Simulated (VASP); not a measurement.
# Ba8Ti8O23 (a cell with a defect) in VASP: notebook, part 2 of 2

VASP 6.6.1.

## 3. Single point, PBE

Contents of INCAR:

```
SYSTEM = Ba8Ti8O23
PREC = Accurate
ENCUT = 520
EDIFF = 1E-6
ISMEAR = 0
SIGMA = 0.02
LREAL = Auto
LASPH = .TRUE.
NELM = 120
ALGO = Normal
ISIF = 2
LWAVE = .FALSE.
LCHARG = .FALSE.
GGA = PE
NBANDS = 182
NELECT = 312.0
GGA_COMPAT = .FALSE.
KPAR = 2
NCORE = 2
```

Contents of KPOINTS:

```
regular mesh
0
G
  2 2 2
  0 0 0
```

Contents of POSCAR:

```
Ba8Ti8O23
1.0
    7.9682000000      0.0000000000      0.0000000000
    0.0000000000      5.6741000000      5.6916000000
    0.0000000000     -5.6741000000      5.6916000000
Ba Ti O
8 8 23
Direct
    0.0063512462     -0.0013368133      0.0050182034
    0.0037177782     -0.0017200674      0.5004439763
    0.0069225170      0.5078045625      0.0061533755
    0.0033594789      0.5077218820      0.5032802966
    0.4891587812     -0.0022978993      0.0047562590
    0.4903495143     -0.0030560824      0.4991151870
    0.4917823348      0.5060473964      0.0036632298
    0.4911222108      0.5084671282      0.5012663387
    0.2425129891      0.2594178580      0.2569401082
    0.2394383926      0.2582579199      0.7601119585
    0.2415612058      0.7596926318      0.2589402658
    0.2427648653      0.7578240170      0.7574611401
    0.7461060214      0.2626232181      0.2729880336
    0.7379961597      0.2442481551      0.7306139224
    0.7420050953      0.7634279560      0.2603360119
    0.7460309731      0.7694192194      0.7684558948
   -0.0045493336      0.2458171807      0.2368954133
    0.2515348510      0.2443632644      0.4863683401
    0.2519678221      0.4914784715      0.2501792346
    0.0048629552      0.2362777486      0.7453138953
    0.2515002133      0.2453468945      0.9917600702
    0.2512320223      0.4906725197      0.7436195950
    0.0058318064      0.7472679152      0.2472603369
    0.2517434301      0.7471793039      0.4933820497
    0.2517515876      0.9930627345      0.2470216003
   -0.0014865340      0.7419136801      0.7458677873
    0.2518276399      0.7488288219      0.9919004985
    0.2517323862      0.9868460974      0.7440749090
    0.5133653774      0.2455404202      0.2356140882
    0.7505068899      0.2629772720      0.5008125234
    0.7528431766      0.4884309798      0.2397721617
    0.5045502121      0.2357328812      0.7457023918
    0.7535560101      0.4428711777      0.8230317318
    0.5058001807      0.7473113532      0.2471058581
    0.7526674782      0.7449328785      0.4943075811
    0.7525643182      0.9996067902      0.2436631163
    0.5110402600      0.7413657841      0.7459376104
    0.7528941292      0.7504643876      0.9956519944
    0.7526120077      1.0007312362      0.7667993351
```

Potentials or basis: VASP PAW PBE potentials, release 64 (Ba_sv, Ti_sv, O).

On the command line:

```sh
> cat potpaw_PBE.64/Ba_sv/POTCAR potpaw_PBE.64/Ti_sv/POTCAR potpaw_PBE.64/O/POTCAR > POTCAR
> mpirun -np 4 vasp_std > vasp.out
```

OUTCAR:

```text
SYSTEM = Ba8Ti8O23
   PREC = Accurate
   ENCUT = 520
   EDIFF = 1E-6
   ISMEAR = 0
   LREAL = Auto
   LASPH = .TRUE.
   NELM = 120
   ISIF = 2
   GGA = PE
   NELECT = 312.0

 ion  position               nearest neighbor table
   1  0.006  0.999  0.005-  17 2.73  25 2.76  39 2.78  21 2.79  36 2.79  23 2.80  27 2.81  20 2.82
                            38 2.84  28 2.87  26 2.94  12 3.36  16 3.37  11 3.37  10 3.41   9 3.47
   2  0.004  0.998  0.500-  20 2.75  28 2.78  18 2.80  24 2.83  25 2.84  26 2.85  35 2.85  23 2.87
                            36 2.87  17 2.90  39 2.93  30 2.93  11 3.33  12 3.41  15 3.41   9 3.44
   3  0.007  0.508  0.006-  33 2.55  23 2.74  27 2.75  31 2.77  19 2.77  17 2.80  26 2.81  38 2.81
                            21 2.87  22 2.87  20 3.03  10 3.37  12 3.40   9 3.40  11 3.43  16 3.52
   4  0.003  0.508  0.503-  26 2.71  24 2.76  35 2.76  22 2.77  23 2.81  30 2.82  19 2.84  18 2.90
                            31 2.91  20 2.92  17 3.01  33 3.29  13 3.40  11 3.40   9 3.40  10 3.43
   5  0.489  0.998  0.005-  25 2.71  29 2.73  21 2.75  27 2.75  34 2.80  28 2.82  32 2.83  39 2.84
                            36 2.84  38 2.89  37 2.94  16 3.34  12 3.40  11 3.42  15 3.44  10 3.49
   6  0.490  0.997  0.499-  28 2.74  18 2.75  32 2.77  24 2.77  25 2.78  37 2.86  34 2.86  35 2.91
                            29 2.91  36 2.93  30 2.98  39 3.00  15 3.35  11 3.36  14 3.37  12 3.45
   7  0.492  0.506  0.004-  33 2.59  27 2.73  19 2.75  34 2.76  29 2.80  37 2.80  31 2.82  22 2.84
[... 1662 lines left out ...]
------------------------ aborting loop because EDIFF is reached ----------------------------------------

  FORCE on cell =-STRESS in cart. coord.  units (eV):
  Direction    XX          YY          ZZ          XY          YZ          ZX
  --------------------------------------------------------------------------------------
  -------------------------------------------------------------------------------------
  Total        5.8401107      7.0147745      9.4052427     -0.3331882     -0.7544213     -0.5155268
  in kB       18.1806783     21.8374901     29.2791868     -1.0372386     -2.3485670     -1.6048715
  external PRESSURE =      23.0991184 kB  Pullay stress =       0.0000000 kB

 VOLUME and BASIS-vectors are now :
 -----------------------------------------------------------------------------
  energy-cutoff  :      520.00
  volume of cell :      514.66
      direct lattice vectors                 reciprocal lattice vectors
     7.968200000  0.000000000  0.000000000     0.125498858  0.000000000  0.000000000
     0.000000000  5.674100000  5.691600000     0.000000000  0.088119702  0.087848760
     0.000000000 -5.674100000  5.691600000     0.000000000 -0.088119702  0.087848760

 POSITION                                       TOTAL-FORCE (eV/Angst)
 -----------------------------------------------------------------------------------
      0.05061      5.63804      5.71255        -0.035796     -0.002385     -0.037032
      0.02962      2.82477      8.53014        -0.054380     -0.018780     -0.005182
      0.05516      2.84642      2.92524         0.021504     -0.032199     -0.029205
      0.02677      0.02520      5.75422        -0.072665     -0.063987     -0.019230
      3.89772      5.63407      5.70559         0.053283      0.012320     -0.046400
      3.90720      2.82473      8.51497         0.060408     -0.017492      0.002330
[... 31 lines left out ...]
      5.99921     -1.39122      9.93820         0.003823     -0.063037      0.090548
      5.99696     -4.34675      4.36848        -0.001646      0.042749      0.011673
 -----------------------------------------------------------------------------------
    total drift:                                0.015891     -0.005294     -0.025226

  FREE ENERGIE OF THE ION-ELECTRON SYSTEM (eV)
  ---------------------------------------------------
  free  energy   TOTEN  =      -321.2434234900 eV

  energy  without entropy=     -321.2434234900  energy(sigma->0) =     -321.24342349
```

Run time: 9.3 min. Hardware: 4 MPI ranks of Oxide Virtual Turin-like, shared host; peak memory 0.47 GiB.

Results:

```yaml
Free_energy: -321.2434 eV
Largest_force: 0.804 eV/Å
```

Forces in eV/Å, atoms in the order of the input:
```
Ba  -0.036 -0.002 -0.037
Ba  -0.054 -0.019 -0.005
Ba   0.022 -0.032 -0.029
Ba  -0.073 -0.064 -0.019
Ba   0.053  0.012 -0.046
Ba   0.060 -0.017  0.002
Ba  -0.004 -0.026 -0.036
Ba   0.072 -0.064 -0.030
Ti   0.004 -0.005 -0.069
Ti   0.079 -0.021 -0.068
Ti   0.056 -0.030 -0.076
Ti   0.015 -0.016 -0.078
Ti   0.012 -0.050 -0.114
Ti   0.093  0.002 -0.007
Ti   0.054 -0.008 -0.069
Ti   0.020 -0.041 -0.096
O   -0.012 -0.011  0.019
O   -0.003 -0.049  0.071
O   -0.001  0.007  0.046
O   -0.101 -0.059  0.075
O   -0.011 -0.038  0.061
O   -0.008  0.001  0.048
O   -0.059 -0.025  0.011
O   -0.012 -0.038  0.036
O   -0.007 -0.001  0.037
O    0.013  0.002  0.052
O   -0.001 -0.067  0.031
O   -0.007  0.017  0.073
O   -0.017  0.000  0.005
O   -0.024 -0.078 -0.044
O    0.004  0.024  0.004
O   -0.049 -0.069  0.087
O   -0.009  0.799 -0.091
O   -0.038 -0.023  0.006
O    0.000 -0.037  0.043
O    0.003  0.044  0.050
O   -0.036  0.002  0.053
O    0.004 -0.063  0.091
O   -0.002  0.043  0.012
```

Levels at points of the mesh, in eV from the Fermi level:
| k point | band 154 | band 155 | band 156 | band 157 | band 158 | band 159 |
| --- | --- | --- | --- | --- | --- | --- |
| (0.00, 0.00, 0.00) | -0.24 | -0.16 | -0.14 | 2.12 | 2.27 | 2.36 |
| (0.50, 0.00, 0.00) | -0.52 | -0.50 | -0.25 | 2.33 | 2.38 | 2.60 |
| (0.00, 0.50, 0.00) | -0.56 | -0.42 | -0.16 | 2.22 | 2.28 | 2.59 |
| (0.00, 0.00, 0.50) | -0.58 | -0.21 | -0.16 | 2.23 | 2.42 | 2.48 |
| (0.50, 0.50, 0.00) | -0.60 | -0.57 | -0.47 | 2.48 | 2.58 | 2.75 |
| (0.50, 0.00, 0.50) | -0.59 | -0.57 | -0.46 | 2.48 | 2.65 | 2.79 |
| (0.00, 0.50, 0.50) | -0.63 | -0.58 | -0.44 | 2.42 | 2.66 | 2.81 |
| (0.50, 0.50, 0.50) | -0.66 | -0.63 | -0.53 | 2.48 | 2.75 | 2.86 |

Caveat: the cell carries a net charge on a neutralising background, which shifts energy and pressure; the cell is charged against a uniform background, so pressure and absolute levels hang on convention; spin-orbit coupling is left out, which moves the levels of the heavy elements.

## 4. Single point, PBE

Contents of INCAR:

```
ALGO     = Normal         # electronic algorithm
EDIFF    = 1E-6           # SCF threshold, eV
ENCUT    = 520            # plane-wave cutoff, eV
GGA      = PE             # functional
GGA_COMPAT= F            
ISIF     = 2              # what is computed and relaxed
ISMEAR   = 0              # smearing method
KPAR     = 2            
LASPH    = T              # aspherical terms in the spheres
LCHARG   = F              # write CHGCAR
LREAL    = Auto         
LWAVE    = F              # write WAVECAR
NBANDS   = 182            # bands
NCORE    = 2            
NELECT   = 312.0        
NELM     = 120            # most SCF steps
PREC     = Accurate       # precision mode
SIGMA    = 0.02           # smearing width, eV
```

Contents of KPOINTS:

```
k-points
0
Gamma
  2 2 2
```

Contents of POSCAR:

```
Ba8Ti8O23
1.0
    7.9682000000      0.0000000000      0.0000000000
    0.0000000000      5.6741000000      5.6916000000
    0.0000000000     -5.6741000000      5.6916000000
Ba Ti O
8 8 23
Direct
    0.0028116764      0.0034963145      0.0077107274
    0.0032556914      0.0005640319      0.4984218420
    0.0066032479      0.5063554024      0.0079658781
    0.0059058508      0.5051771330      0.4988719921
    0.4904095028      0.0012295787      0.0085130245
    0.4896601491     -0.0009178385      0.4970215704
    0.4912295123      0.5038766801      0.0061038175
    0.4885853769      0.5049688784      0.4977839504
    0.2420575538      0.2576002531      0.2578744816
    0.2392834015      0.2601834384      0.7584053591
    0.2412810923      0.7590518116      0.2597042499
    0.2414058382      0.7570359804      0.7594946964
    0.7455043799      0.2685730590      0.2697818851
    0.7374979293      0.2308340463      0.7439131249
    0.7418955348      0.7605498248      0.2634775138
    0.7453818930      0.7731543750      0.7628182865
   -0.0018787179      0.2460623090      0.2419208592
    0.2512406817      0.2442667648      0.4868703495
    0.2514352049      0.4921114139      0.2490459057
    0.0044535780      0.2449435520      0.7364040480
    0.2508161191      0.2438211323      0.9909232278
    0.2509096157      0.4919506046      0.7454864957
    0.0053476318      0.7474222582      0.2474765400
    0.2513900254      0.7472157899      0.4932283734
    0.2512595065      0.9935622671      0.2473337903
   -0.0046055571      0.7373016182      0.7459999139
    0.2515678572      0.7503894876      0.9917257348
    0.2513142240      0.9864605993      0.7445580949
    0.5109227931      0.2460769092      0.2414099135
    0.7522308677      0.2671102280      0.5009303933
    0.7526559323      0.4957248552      0.2505150422
    0.5036103511      0.2457040794      0.7357796861
    0.7530520067      0.3251606955      0.9413190290
    0.5053913054      0.7473257651      0.2474600596
    0.7524090761      0.7438534078      0.4997327543
    0.7524227555      0.9945878218      0.2450968012
    0.5133396501      0.7354548798      0.7457412689
    0.7527696343      0.7402064792      0.9886982224
    0.7497609247      1.0009871956      0.7631903643
```

Potentials or basis: VASP PAW PBE potentials, release 64 (Ba_sv, Ti_sv, O).

On the command line:

```sh
> cat potpaw_PBE.64/Ba_sv/POTCAR potpaw_PBE.64/Ti_sv/POTCAR potpaw_PBE.64/O/POTCAR > POTCAR
> mpirun -np 4 vasp_std > vasp.out
```

OUTCAR:

```text
EDIFF = 1E-6
   ENCUT = 520
   GGA = PE
   ISIF = 2
   ISMEAR = 0
   LASPH = T
   LREAL = Auto
   NELECT = 312.0
   NELM = 120
   PREC = Accurate

 ion  position               nearest neighbor table
   1  0.003  0.003  0.008-  17 2.71  36 2.76  25 2.76  21 2.77  23 2.82  39 2.82  27 2.84  28 2.90
                            38 2.91  20 2.91  26 3.01  33 3.30  16 3.40  12 3.40  11 3.40  10 3.43
   2  0.003  0.001  0.498-  20 2.75  18 2.78  28 2.80  25 2.83  24 2.84  17 2.85  36 2.85  23 2.87
                            35 2.87  26 2.90  30 2.93  39 2.93  11 3.33   9 3.41  15 3.41  12 3.44
   3  0.007  0.506  0.008-  33 2.55  23 2.74  19 2.75  38 2.77  27 2.77  26 2.80  17 2.81  31 2.81
                            22 2.87  21 2.87  20 3.03  10 3.38  12 3.39   9 3.39  11 3.43  13 3.52
   4  0.006  0.505  0.499-  26 2.73  24 2.76  30 2.78  22 2.78  35 2.79  23 2.80  19 2.81  20 2.83
                            31 2.84  18 2.87  17 2.94   9 3.36  13 3.37  11 3.37  10 3.41  12 3.47
   5  0.490  0.001  0.009-  25 2.71  29 2.72  21 2.73  27 2.78  34 2.80  36 2.82  28 2.85  39 2.86
                            32 2.94  38 2.97  37 3.01  16 3.38  14 3.43  11 3.43  12 3.44  15 3.45
   6  0.490  0.999  0.497-  18 2.74  28 2.75  25 2.76  32 2.77  24 2.78  34 2.86  29 2.86  36 2.91
                            37 2.91  35 2.93  39 2.98  30 3.00  15 3.36  11 3.36  14 3.37   9 3.45
   7  0.491  0.504  0.006-  33 2.59  19 2.73  27 2.75  34 2.76  37 2.80  29 2.81  38 2.82  21 2.84
                            22 2.84  31 2.86  32 3.01  10 3.44   9 3.45  12 3.46  13 3.49  11 3.51
   8  0.489  0.505  0.498-  24 2.71  37 2.73  22 2.75  19 2.75  34 2.80  18 2.82  32 2.83  30 2.84
                            35 2.85  31 2.90  29 2.94  13 3.34   9 3.40  11 3.42  15 3.44  10 3.49
   9  0.242  0.258  0.258-  18 1.84  19 1.89  17 1.95  25 2.13  29 2.15  21 2.15   4 3.36   3 3.39
[... 16 lines left out ...]
  18  0.251  0.244  0.487-   9 1.84  10 2.19   6 2.74   2 2.78   8 2.82   4 2.87
  19  0.251  0.492  0.249-   9 1.89  11 2.15   7 2.73   3 2.75   8 2.75   4 2.81
  20  0.004  0.245  0.736-  10 1.88  14 2.13   2 2.75   4 2.83   1 2.91   3 3.03
  21  0.251  0.244  0.991-  10 1.88   9 2.15   5 2.73   1 2.77   7 2.84   3 2.87
  22  0.251  0.492  0.745-  10 1.87  12 2.14   8 2.75   4 2.78   7 2.84   3 2.87
[... 8 lines left out ...]
  31  0.753  0.496  0.251-  13 1.83  15 2.13   3 2.81   4 2.84   7 2.86   8 2.90
  32  0.504  0.246  0.736-  14 1.87  10 2.12   6 2.77   8 2.83   5 2.94   7 3.01
  33  0.753  0.325  0.941-  14 1.76   3 2.55   7 2.59   1 3.30
  34  0.505  0.747  0.247-  15 1.89  11 2.11   7 2.76   8 2.80   5 2.80   6 2.86
  35  0.752  0.744  0.500-  15 1.90  16 2.13   4 2.79   8 2.85   2 2.87   6 2.93
  36  0.752  0.995  0.245-  15 1.89  13 2.21   1 2.76   5 2.82   2 2.85   6 2.91
[... 240 lines left out ...]
  ---------------------------------------------------
  ext. energy  EPLUGINS =         0.00000000
  ---------------------------------------------------
  free energy    TOTEN  =      -321.22605227 eV

  energy without entropy =     -321.22605227  energy(sigma->0) =     -321.22605227

 E-fermi :   3.8074     XC(G=0): -11.0478

 val. band max:        3.6698004126   @ k =   0.0000   0.0000   0.0000
 cond. band min:       5.9377219567   @ k =   0.0000   0.0000   0.0000
 fundamental gap:      2.2679215441
 Fermi energy:         3.8073734690

 k-point     1 :       0.0000    0.0000    0.0000
  band No.  band energies     occupation
      1     -52.7966      2.00000
      2     -52.7268      2.00000
      3     -52.7149      2.00000
      4     -52.7062      2.00000
      5     -52.6672      2.00000
      6     -52.6305      2.00000
[... 1357 lines left out ...]
    167       7.1033      0.00000
    168       7.1396      0.00000
 [bands above 168 left out]

------------------------ aborting loop because EDIFF is reached ----------------------------------------

  FORCE on cell =-STRESS in cart. coord.  units (eV):
  Direction    XX          YY          ZZ          XY          YZ          ZX
  --------------------------------------------------------------------------------------
  -------------------------------------------------------------------------------------
  Total        6.0149531      7.0670119      9.5036793      0.3330007      0.7104668     -0.5161314
  in kB       18.7249753     22.0001088     29.5856270      1.0366548      2.2117333     -1.6067536
  external PRESSURE =      23.4369037 kB  Pullay stress =       0.0000000 kB

 VOLUME and BASIS-vectors are now :
 -----------------------------------------------------------------------------
  energy-cutoff  :      520.00
  volume of cell :      514.66
      direct lattice vectors                 reciprocal lattice vectors
     7.968200000  0.000000000  0.000000000     0.125498858  0.000000000  0.000000000
     0.000000000  5.674100000  5.691600000     0.000000000  0.088119702  0.087848760
     0.000000000 -5.674100000  5.691600000     0.000000000 -0.088119702  0.087848760

 POSITION                                       TOTAL-FORCE (eV/Angst)
 -----------------------------------------------------------------------------------
      0.02240     -0.02391      0.06379        -0.064568      0.059609     -0.019830
      0.02594     -2.82490      2.84003        -0.048555      0.018821     -0.005167
      0.05262      2.82791      2.92731         0.025966      0.033806     -0.028547
      0.04706      0.03578      5.71465        -0.031944      0.000632     -0.038021
      3.90768     -0.04133      0.05545         0.082236      0.065325     -0.024557
      3.90171      2.84874      8.51522         0.070317      0.017960      0.006320
[... 31 lines left out ...]
      5.99822     -1.40997      9.84023        -0.001957     -0.026220     -0.000418
      5.97425     -4.32482      4.34939        -0.020440      0.074185     -0.040819
 -----------------------------------------------------------------------------------
    total drift:                                0.003262      0.009190     -0.024681

  FREE ENERGIE OF THE ION-ELECTRON SYSTEM (eV)
  ---------------------------------------------------
  free  energy   TOTEN  =      -321.2260522732 eV

  energy  without entropy=     -321.2260522732  energy(sigma->0) =     -321.22605227
```

Wall time 11 min (4 MPI ranks of Oxide Virtual Turin-like, shared host); peak memory 0.47 GiB.

Results:

```
Free energy   : -321.2261 eV
Largest force : 0.803 eV/Å
```

Forces on the atoms (eV/Å):
```
Ba  -0.065  0.060 -0.020
Ba  -0.049  0.019 -0.005
Ba   0.026  0.034 -0.029
Ba  -0.032  0.001 -0.038
Ba   0.082  0.065 -0.025
Ba   0.070  0.018  0.006
Ba  -0.003  0.025 -0.028
Ba   0.060 -0.013 -0.045
Ti   0.005  0.011 -0.076
Ti   0.056  0.022 -0.067
Ti   0.046  0.028 -0.071
Ti   0.017  0.017 -0.065
Ti   0.021  0.042 -0.100
Ti   0.072 -0.003 -0.003
Ti   0.037  0.009 -0.062
Ti   0.021  0.042 -0.104
O    0.006 -0.001  0.051
O   -0.006 -0.017  0.070
O   -0.005  0.064  0.028
O   -0.081  0.064  0.072
O   -0.008  0.001  0.044
O   -0.008  0.036  0.058
O   -0.046  0.026  0.010
O   -0.009  0.000  0.036
O   -0.011  0.039  0.033
O   -0.023  0.011  0.015
O   -0.001 -0.004  0.043
O   -0.006  0.048  0.068
O   -0.044 -0.002  0.049
O   -0.007 -0.038  0.010
O   -0.003  0.062  0.090
O   -0.022  0.066  0.078
O   -0.009 -0.798 -0.083
O   -0.028  0.022  0.004
O   -0.002 -0.042  0.049
O   -0.004  0.037  0.041
O   -0.027  0.002  0.006
O   -0.002 -0.026  0.000
O   -0.020  0.074 -0.041
```

Levels at points of the mesh, in eV from the Fermi level:
```
           k point  band 153  band 154  band 155  band 156  band 157  band 158  band 159  band 160
(0.00, 0.00, 0.00)     -0.25     -0.23     -0.16     -0.14      2.13      2.28      2.36      2.37
(0.50, 0.00, 0.00)     -0.53     -0.52     -0.48     -0.25      2.34      2.39      2.62      2.74
(0.00, 0.50, 0.00)     -0.62     -0.57     -0.21     -0.15      2.23      2.43      2.49      2.73
(0.00, 0.00, 0.50)     -0.57     -0.55     -0.41     -0.15      2.23      2.29      2.60      2.69
(0.50, 0.50, 0.00)     -0.62     -0.58     -0.56     -0.44      2.49      2.66      2.80      2.82
(0.50, 0.00, 0.50)     -0.60     -0.59     -0.56     -0.45      2.49      2.60      2.76      2.79
(0.00, 0.50, 0.50)     -0.66     -0.62     -0.58     -0.42      2.43      2.67      2.82      2.88
(0.50, 0.50, 0.50)     -0.69     -0.65     -0.62     -0.52      2.49      2.76      2.88      2.90
```

Caveat: the cell carries a net charge on a neutralising background, which shifts energy and pressure; the cell is charged against a uniform background, so pressure and absolute levels hang on convention; spin-orbit coupling is left out, which moves the levels of the heavy elements.
